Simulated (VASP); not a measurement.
Zr7B, 8 atoms in the cell. It takes space group R-3m (No. 166, trigonal). Conventional cell: a = 8.784 Å, b = 8.784 Å, c = 8.008 Å, α = 90.00°, β = 90.00°, γ = 120.00°. Zr (site symmetry m) has 1 B at 2.30 Å and 9 Zr at 3.07 to 3.34 Å within 3.4 Å. Zr (site symmetry -3m) has 12 Zr at 3.16 to 3.34 Å and 2 B at 4.00 Å within 4.2 Å. B (site symmetry -3m) has 6 Zr at 2.30 Å within 3.0 Å. The cell was generated, and may not be a known phase.

| Item | Value |
| --- | --- |
| Program | VASP 6.6.1 |
| Task | single point |
| Functional | PBE |
| Potentials or basis | VASP PAW PBE potentials, release 64 (Zr_sv, B) |
| Cutoff | 500 eV |
| k mesh | 3 × 3 × 3 |
| Occupations | gaussian, width 0.1 eV |
| Spin | no spin polarisation |
| Dipole correction | no |
| Further INCAR settings | ALGO = Normal; EDIFF = 1e-06; NBANDS = 54 |

Potentials or basis: VASP PAW PBE potentials, release 64 (Zr_sv, B).

Command:

```console
$ cat potpaw_PBE.64/Zr_sv/POTCAR potpaw_PBE.64/B/POTCAR > POTCAR
$ mpirun -np 1 vasp_std > vasp.out
```

Hardware: 1 thread of Intel Xeon 8481C, on a shared host.

Estimate the wall time of this run.

It took 2.2 min on 1 thread of Intel Xeon 8481C, with other jobs on the host, peak memory 0.26 GiB. Counts: scf iterations 15, k points 6.
